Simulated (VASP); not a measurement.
# Al (Fm-3m) in VASP: notebook

Runs on Al. Level: r2SCAN. Tasks: single point, relaxation of cell and atoms.

Program: VASP 6.6.1. These are calculated values, not measurements. Logs are shortened: lines on timing, memory, paths and dates and some standing lists are left out, and cuts for length are marked.

## Step 1: The cell of the first run

It takes space group Fm-3m (No. 225, cubic). Conventional cell: a = 3.991 Å, b = 3.991 Å, c = 3.991 Å, α = 90.00°, β = 90.00°, γ = 90.00°. Within 3.7 Å of Al (site symmetry m-3m) lie 12 Al at 2.82 Å.

## Step 2: Single point, r2SCAN

File POSCAR:

```
Al
1.0
    0.0000000000      1.9956155489      1.9956155489
    1.9956155489      0.0000000000      1.9956155489
    1.9956155489      1.9956155489      0.0000000000
Al
1
Direct
    0.0000000000      0.0000000000      0.0000000000
```

File INCAR.step1:

```
SYSTEM = Al
  ALGO = Normal
  EDIFF = 1E-4
  ENCUT = 520
  GGA = PE
  ISMEAR = 1
  LASPH = .TRUE.
  LCHARG = .FALSE.
  LREAL = .FALSE.
  LWAVE = .TRUE.
  NBANDS = 8
  NELM = 60
  PREC = Accurate
  SIGMA = 0.1
```

File INCAR.step2:

```
SYSTEM = Al
  ALGO = Normal
  EDIFF = 1E-6
  ENCUT = 520
  ISIF = 2
  ISMEAR = 1
  ISTART = 1
  LASPH = .TRUE.
  LCHARG = .FALSE.
  LMIXTAU = .TRUE.
  LREAL = .FALSE.
  LWAVE = .FALSE.
  METAGGA = R2SCAN
  NBANDS = 8
  NELM = 60
  PREC = Accurate
  SIGMA = 0.1
```

File KPOINTS:

```
k-points
0
G
  20 20 20
  0 0 0
```

Potentials or basis: VASP PAW PBE potentials, release 64 (Al).

Command:

```bash
> cat potpaw_PBE.64/Al/POTCAR > POTCAR
> cp INCAR.step1 INCAR
> mpirun -np 1 vasp_std > vasp.out
> cp INCAR.step2 INCAR
> mpirun -np 1 vasp_std > vasp.out
```

OUTCAR:

```text
SYSTEM = Al
   EDIFF = 1E-6
   ENCUT = 520
   ISIF = 2
   ISMEAR = 1
   ISTART = 1
   LASPH = .TRUE.
   LREAL = .FALSE.
   METAGGA = R2SCAN
   NELM = 60
   PREC = Accurate

 ion  position               nearest neighbor table
   1  0.000  0.000  0.000-

  LATTYP: Found a face centered cubic cell.
 ALAT       =     3.9912310978

  Lattice vectors:

 A1 = (   0.0000000000,   1.9956155489,   1.9956155489)
 A2 = (   1.9956155489,   0.0000000000,   1.9956155489)
 A3 = (   1.9956155489,   1.9956155489,   0.0000000000)

Analysis of symmetry for initial positions (statically):
=====================================================================
 Subroutine PRICEL returns:
 Original cell was already a primitive cell.

 Routine SETGRP: Setting up the symmetry group for a
 face centered cubic supercell.

 Subroutine GETGRP returns: Found 48 space group operations
 (whereof 48 operations were pure point group operations)
 out of a pool of 48 trial point group operations.

The static configuration has the point symmetry O_h .

Analysis of symmetry for dynamics (positions and initial velocities):
=====================================================================
 Subroutine PRICEL returns:
 Original cell was already a primitive cell.

 Routine SETGRP: Setting up the symmetry group for a
 face centered cubic supercell.

 Subroutine GETGRP returns: Found 48 space group operations
 (whereof 48 operations were pure point group operations)
 out of a pool of 48 trial point group operations.

The dynamic configuration has the point symmetry O_h .

 Subroutine INISYM returns: Found 48 space group operations
 (whereof 48 operations are pure point group operations),
 and found     1 'primitive' translations

----------------------------------------------------------------------------------------

                                     Primitive cell

  volume of cell :      15.8950

  direct lattice vectors                    reciprocal lattice vectors
     0.000000000  1.995615549  1.995615549    -0.250549260  0.250549260  0.250549260
     1.995615549  0.000000000  1.995615549     0.250549260 -0.250549260  0.250549260
     1.995615549  1.995615549  0.000000000     0.250549260  0.250549260 -0.250549260

  length of vectors
     2.822226575  2.822226575  2.822226575     0.433964049  0.433964049  0.433964049

  position of ions in fractional coordinates (direct lattice)
     0.000000000  0.000000000  0.000000000

  ion indices of the primitive-cell ions
   primitive index   ion index
                 1           1

----------------------------------------------------------------------------------------

 KPOINTS: k-points

Automatic generation of k-mesh.
 Grid dimensions read from file:
 generate k-points for:   20   20   20

 Generating k-lattice:

  Cartesian coordinates                     Fractional coordinates (reciprocal lattice)
    -0.012527463  0.012527463  0.012527463     0.050000000  0.000000000  0.000000000
     0.012527463 -0.012527463  0.012527463     0.000000000  0.050000000  0.000000000
     0.012527463  0.012527463 -0.012527463     0.000000000  0.000000000  0.050000000

  Length of vectors
     0.021698202  0.021698202  0.021698202

  Shift w.r.t. Gamma in fractional coordinates (k-lattice)
     0.000000000  0.000000000  0.000000000

 Subroutine IBZKPT returns following result:
 ===========================================

 Found    256 irreducible k-points:

 Following reciprocal coordinates:
            Coordinates               Weight
  0.000000  0.000000  0.000000      1.000000
  0.050000  0.000000  0.000000      8.000000
  0.100000  0.000000  0.000000      8.000000
  0.150000  0.000000  0.000000      8.000000
  0.200000  0.000000  0.000000      8.000000
  0.250000  0.000000  0.000000      8.000000
[... 16 lines left out ...]
 -0.400000  0.050000  0.000000     24.000000
 -0.350000  0.050000  0.000000     24.000000
 [... further k-points ...]
   k-points           NKPTS =    256   k-points in BZ     NKDIM =    256   number of bands    NBANDS=      8
   number of dos      NEDOS =    301   number of ions     NIONS =      1
   total plane-waves  NPLWV =  13824
   dimension x,y,z NGX =    24 NGY =   24 NGZ =   24
   dimension x,y,z NGXF=    48 NGYF=   48 NGZF=   48
   ions per type =               1
   NGX,Y,Z   is equivalent  to a cutoff of  14.14, 14.14, 14.14 a.u.
   NGXF,Y,Z  is equivalent  to a cutoff of  28.27, 28.27, 28.27 a.u.
 SYSTEM =  Al
   PREC   = accura    normal or accurate (medium, high low for compatibility)
   ISTART =      1    job   : 0-new  1-cont  2-samecut
   ICHARG =      0    charge: 1-file 2-atom 10-const
   ISPIN  =      1    spin polarized calculation?
   LNONCOLLINEAR =      F non collinear calculations
   LSORBIT =      F    spin-orbit coupling
   LASPH  =      T    aspherical Exc in radial PAW
   ENCUT  =  520.0 eV  38.22 Ry    6.18 a.u.   5.25  5.25  5.25*2*pi/ulx,y,z
   NELM   =     60;   NELMIN=  2; NELMDL=  0     # of ELM steps
   EDIFF  = 0.1E-05   stopping-criterion for ELM
   LREAL  =      F    real-space projection
   EDIFFG = 0.1E-04   stopping-criterion for IOM
   NSW    =      0    number of steps for IOM
   IBRION =     -1    ionic relax: 0-MD 1-quasi-New 2-CG
   NFREE  =      0    steps in history (QN), initial steepest desc. (CG)
   ISIF   =      2    stress and relaxation
   ISYM   =      2    0-nonsym 1-usesym 2-fastsym
   POTIM  = 0.5000    time-step for ionic-motion
   TEBEG  =    0.0;   TEEND  =   0.0 temperature during run
   PSTRESS=    0.0 pullay stress
   NELECT =       3.0000    total number of electrons
   NUPDOWN=      -1.0000    fix difference up-down
   EMIN   =  10.00;   EMAX   =-10.00  energy-range for DOS
   EFERMI =   0.00;   METHOD = LEGACY
   ISMEAR =     1;   SIGMA  =   0.10  broadening in eV -4-tet -1-fermi 0-gaus
   EFERMI_NEDOS =   21; number of points for ismear=-14 and -15
   IALGO  =     38    algorithm
   IMIX   =      4    mixing-type and parameters
     AMIX     =   0.40;   BMIX     =  1.00
     AMIX_MAG =   1.60;   BMIX_MAG =  1.00
  volume/ion in A,a.u.               =      15.90       107.26
  Fermi-wavevector in a.u.,A,eV,Ry     =   0.939064  1.774573 11.998169  0.881841
  Thomas-Fermi vector in A             =   2.066338
   LORBIT       =      0    0 simple, 1 ext, 2 COOP (PROOUT), +10 PAW based schemes
   METAGGA = R2SCAN    functional components
   LHFCALC =     F    Hartree Fock is set to
   AEXX    =    0.0000 exact exchange contribution
   IVDW    =     0    specifies the selected vdW correction
   LEPSILON=     F    determine dielectric tensor
   LRPA    =     F    only Hartree local field effects (RPA)
 non-spin polarized calculation
 Methfessel and Paxton  Order N= 1 SIGMA  =   0.10
  energy-cutoff  :      520.00
  volume of cell :       15.90
 maximum number of plane-waves:       444
 NGX is ok and might be reduce to    24

 number of electron       3.0000000 magnetization

 Free energy of the ion-electron system (eV)
  ---------------------------------------------------
  ext. energy  EPLUGINS =         0.00000000
  ---------------------------------------------------
  free energy    TOTEN  =        -6.73832684 eV

  energy without entropy =       -6.73807955  energy(sigma->0) =       -6.73824441

 E-fermi :   8.4702     XC(G=0): -11.0467

 val. band max:        8.4661059997   @ k =  -0.4500   0.4000   0.0500
 cond. band min:       8.4897828610   @ k =  -0.3000   0.4500   0.1500
 fundamental gap:      0.0236768614
 Fermi energy:         8.4702097484

 k-point     1 :       0.0000    0.0000    0.0000
  band No.  band energies     occupation
      1      -3.6951      2.00000
      2      21.9471      0.00000
      3      21.9471      0.00000
      4      21.9471      0.00000
      5      24.1545      0.00000
      6      24.1545      0.00000
      7      24.1545      0.00000
      8      26.0448      0.00000

 k-point     2 :       0.0500    0.0000    0.0000
  band No.  band energies     occupation
      1      -3.6211      2.00000
      2      20.6392      0.00000
      3      21.7338      0.00000
      4      21.7338      0.00000
      5      24.4864      0.00000
      6      24.4864      0.00000
      7      24.5800      0.00000
      8      26.8727      0.00000

 k-point     3 :       0.1000    0.0000    0.0000
  band No.  band energies     occupation
      1      -3.3993      2.00000
      2      18.5196      0.00000
      3      21.3101      0.00000
      4      21.3101      0.00000
      5      24.6101      0.00000
      6      25.2542      0.00000
      7      25.2542      0.00000
      8      28.0161      0.00000

 k-point     4 :       0.1500    0.0000    0.0000
  band No.  band energies     occupation
      1      -3.0303      2.00000
      2      16.3358      0.00000
      3      20.8919      0.00000
      4      20.8919      0.00000
      5      24.4330      0.00000
      6      26.0747      0.00000
      7      26.0747      0.00000
      8      27.0804      0.00000

 k-point     5 :       0.2000    0.0000    0.0000
  band No.  band energies     occupation
      1      -2.5155      2.00000
      2      14.2001      0.00000
      3      20.5521      0.00000
      4      20.5521      0.00000
      5      24.2322      0.00000
      6      25.5362      0.00000
      7      25.5362      0.00000
      8      27.6805      0.00000
[... 177 lines left out ...]
 k-point    22 :      -0.4500    0.0500    0.0000
  band No.  band energies     occupation
      1       2.6484      2.00000
      2       4.6169      2.00000
      3      19.0136      0.00000
      4      20.1218      0.00000
      5      21.6615      0.00000
      6      21.8686      0.00000
      7      25.2114      0.00000
      8      26.2251      0.00000

 k-point    23 :      -0.4000    0.0500    0.0000
  band No.  band energies     occupation
      1       1.4133      2.00000
      2       6.1526      2.00000
      3      18.7422      0.00000
      4      20.6725      0.00000
      5      21.6047      0.00000
      6      22.2286      0.00000
      7      24.9034      0.00000
      8      26.8106      0.00000

 k-point    24 :      -0.3500    0.0500    0.0000
  band No.  band energies     occupation
      1       0.2938      2.00000
      2       7.8295      2.00000
      3      18.5935      0.00000
      4      21.2313      0.00000
      5      21.5762      0.00000
      6      22.9163      0.00000
      7      24.7054      0.00000
      8      27.5188      0.00000

 [... further k-points ...]
[... 5 lines left out ...]
  --------------------------------------------------------------------------------------
  -------------------------------------------------------------------------------------
  Total       -0.0320886     -0.0320886     -0.0320886     -0.0000000      0.0000000     -0.0000000
  in kB       -3.2344473     -3.2344473     -3.2344473     -0.0000000      0.0000000     -0.0000000
  external PRESSURE =      -3.2344473 kB  Pullay stress =       0.0000000 kB

 VOLUME and BASIS-vectors are now :
 -----------------------------------------------------------------------------
  energy-cutoff  :      520.00
  volume of cell :       15.90
      direct lattice vectors                 reciprocal lattice vectors
     0.000000000  1.995615549  1.995615549    -0.250549260  0.250549260  0.250549260
     1.995615549  0.000000000  1.995615549     0.250549260 -0.250549260  0.250549260
     1.995615549  1.995615549  0.000000000     0.250549260  0.250549260 -0.250549260

 POSITION                                       TOTAL-FORCE (eV/Angst)
 -----------------------------------------------------------------------------------
      0.00000      0.00000      0.00000        -0.000000      0.000000      0.000000
 -----------------------------------------------------------------------------------
    total drift:                               -0.000000      0.000000      0.000000

  FREE ENERGIE OF THE ION-ELECTRON SYSTEM (eV)
  ---------------------------------------------------
  free  energy   TOTEN  =        -6.7383268397 eV

  energy  without entropy=       -6.7380795458  energy(sigma->0) =       -6.73824441
```

Run time: 80 s. Hardware: 1 thread of AMD EPYC 9R45 (Zen 5), shared host; peak memory 0.12 GiB.

What came out:

* Free energy: -6.7383 eV
* Pressure: -0.3 GPa
* Band gap on the k mesh: zero (an odd number of electrons rules out a gap without spin polarisation)

Levels at points of the mesh, in eV from the Fermi level:
```csv
k point,band 1,band 2,band 3,band 4,band 5
"(0.00, 0.00, 0.00)",-12.17,13.48,13.48,13.48,15.68
"(0.50, 0.00, 0.00)",-5.21,-4.64,12.20,12.20,12.68
"(0.50, 0.50, 0.00)",-3.31,-1.73,5.41,6.13,6.13
```

Caveat: the PAW data sets were made with another functional, which shifts forces and pressure a little.

## Step 3: Relaxation of cell and atoms, r2SCAN

This run uses another cell than the first one, of 16.48 Å³/atom.

File POSCAR:

```
Al
1.0
    0.0000000000      2.0200000000      2.0200000000
    2.0200000000      0.0000000000      2.0200000000
    2.0200000000      2.0200000000      0.0000000000
Al
1
Direct
    0.0000000000      0.0000000000      0.0000000000
```

File INCAR.step1:

```
SYSTEM = Al
PREC = Accurate ; ENCUT = 600
ISMEAR = 1 ; SIGMA = 0.1
LREAL = .False. ; LASPH = .True.
NELM = 100 ; GGA = PE
ALGO = Normal ; EDIFF = 1E-4
LWAVE = .True. ; LCHARG = .False.
```

File INCAR.step2:

```
SYSTEM = Al
PREC = Accurate ; ENCUT = 600
EDIFF = 1E-6 ; ISMEAR = 1
SIGMA = 0.1 ; LREAL = .False.
LASPH = .True. ; NELM = 100
ALGO = Normal ; ISIF = 3
LWAVE = .False. ; LCHARG = .False.
METAGGA = R2SCAN ; LMIXTAU = .True.
IBRION = 2 ; NSW = 80
EDIFFG = -0.005 ; ISTART = 1
```

File KPOINTS:

```
regular mesh
0
Gamma
  20 20 20
  0 0 0
```

Potentials or basis: VASP PAW PBE potentials, release 64 (Al).

Command:

```bash
> cat potpaw_PBE.64/Al/POTCAR > POTCAR
> cp INCAR.step1 INCAR
> mpirun -np 1 vasp_std > vasp.out
> cp INCAR.step2 INCAR
> mpirun -np 1 vasp_std > vasp.out
```

OUTCAR:

```text
SYSTEM = Al
   PREC = Accurate
   ENCUT = 600
   EDIFF = 1E-6
   ISMEAR = 1
   LREAL = .False.
   LASPH = .True.
   NELM = 100
   ISIF = 3
   METAGGA = R2SCAN
   IBRION = 2
   NSW = 80
   EDIFFG = -0.005
   ISTART = 1

 ion  position               nearest neighbor table
   1  0.000  0.000  0.000-

  LATTYP: Found a face centered cubic cell.
 ALAT       =     4.0400000000

  Lattice vectors:

 A1 = (   0.0000000000,   2.0200000000,   2.0200000000)
 A2 = (   2.0200000000,   0.0000000000,   2.0200000000)
 A3 = (   2.0200000000,   2.0200000000,   0.0000000000)

Analysis of symmetry for initial positions (statically):
=====================================================================
 Subroutine PRICEL returns:
 Original cell was already a primitive cell.

 Routine SETGRP: Setting up the symmetry group for a
 face centered cubic supercell.

 Subroutine GETGRP returns: Found 48 space group operations
 (whereof 48 operations were pure point group operations)
[... 164 lines left out ...]

------------------------ aborting loop because EDIFF is reached ----------------------------------------

  FORCE on cell =-STRESS in cart. coord.  units (eV):
  Direction    XX          YY          ZZ          XY          YZ          ZX
  --------------------------------------------------------------------------------------
  -------------------------------------------------------------------------------------
  Total       -0.3487894     -0.3487894     -0.3487894     -0.0000000      0.0000000      0.0000000
  in kB      -33.8992221    -33.8992221    -33.8992221     -0.0000000      0.0000000      0.0000000
  external PRESSURE =     -33.8992221 kB  Pullay stress =       0.0000000 kB
[... 57 lines left out ...]
--------------------------------------- Ionic step        3  -------------------------------------------

 number of electron       3.0000000 magnetization

 Free energy of the ion-electron system (eV)
  ---------------------------------------------------
  ext. energy  EPLUGINS =         0.00000000
  ---------------------------------------------------
  free energy    TOTEN  =        -6.73833759 eV

  energy without entropy =       -6.73811453  energy(sigma->0) =       -6.73826324

 E-fermi :   8.5111     XC(G=0): -11.0614

 val. band max:        8.5065003797   @ k =  -0.4500   0.4000   0.0500
 cond. band min:       8.5358954920   @ k =  -0.3000   0.4500   0.1500
 fundamental gap:      0.0293951123
 Fermi energy:         8.5111206413

 k-point     1 :       0.0000    0.0000    0.0000
  band No.  band energies     occupation
      1      -3.6815      2.00000
      2      22.0118      0.00000
      3      22.0118      0.00000
      4      22.0118      0.00000
      5      24.2524      0.00000
[... 177 lines left out ...]
 k-point    24 :      -0.3500    0.0500    0.0000
  band No.  band energies     occupation
      1       0.3169      2.00000
      2       7.8706      2.00000
      3      18.6607      0.00000
      4      21.2938      0.00000
      5      21.6638      0.00000

 [... further k-points ...]
[... 5 lines left out ...]
  --------------------------------------------------------------------------------------
  -------------------------------------------------------------------------------------
  Total        0.0035930      0.0035930      0.0035930     -0.0000000     -0.0000000      0.0000000
  in kB        0.3635883      0.3635883      0.3635883     -0.0000000     -0.0000000      0.0000000
  external PRESSURE =       0.3635883 kB  Pullay stress =       0.0000000 kB
[... 16 lines left out ...]
  FREE ENERGIE OF THE ION-ELECTRON SYSTEM (eV)
  ---------------------------------------------------
  free  energy   TOTEN  =        -6.7383375892 eV

  energy  without entropy=       -6.7381145301  energy(sigma->0) =       -6.73826324

 reached required accuracy - stopping structural energy minimisation
```

OUTCAR.step1:

```text
SYSTEM = Al
   PREC = Accurate
   ENCUT = 600
   ISMEAR = 1
   LREAL = .False.
   LASPH = .True.
   NELM = 100
[... 408 lines left out ...]
 -----------------------------------------------------------------------------------
      0.00000      0.00000      0.00000         0.000000      0.000000      0.000000
 -----------------------------------------------------------------------------------
    total drift:                               -0.000000      0.000000      0.000000

  FREE ENERGIE OF THE ION-ELECTRON SYSTEM (eV)
  ---------------------------------------------------
  free  energy   TOTEN  =        -3.7451698563 eV

  energy  without entropy=       -3.7450633147  energy(sigma->0) =       -3.74513434
```

Wall time 2.2 min (1 thread of AMD EPYC 9R45 (Zen 5), shared host); peak memory 0.12 GiB.

What came out:

```
Free energy                           : -6.7383 eV
Relaxed volume                        : 15.83 Å³/atom
Relaxed cell                          : a = 2.819 Å, b = 2.819 Å, c = 2.819 Å, α = 60.00°, β = 60.00°, γ = 60.00°
Space group after relaxing (to 0.1 Å) : Fm-3m (No. 225)
Energy gained by relaxing             : 7.3 meV/atom
Ionic steps                           : 3
Pressure after relaxing               : 0.0 GPa
Band gap on the k mesh                : zero (an odd number of electrons rules out a gap without spin polarisation)
```

Step by step:
```
step  energy change (eV)  largest force (eV/Å)  pressure (GPa)  volume (Å³)
   1              0.0000                0.0000           -3.39        16.48
   2             -0.0067                0.0000            1.06        15.67
   3             -0.0073                0.0000            0.04        15.83
```

Final structure:
```xyz
1
Lattice="0.0000 1.9930 1.9930 1.9930 0.0000 1.9930 1.9930 1.9930 0.0000" Properties=species:S:1:pos:R:3 pbc="T T T"
Al    0.0000    0.0000    0.0000
```

Caveat: the PAW data sets were made with another functional, which shifts forces and pressure a little.

The gap in the log of VASP goes by the Fermi energy; the results here count the filled bands.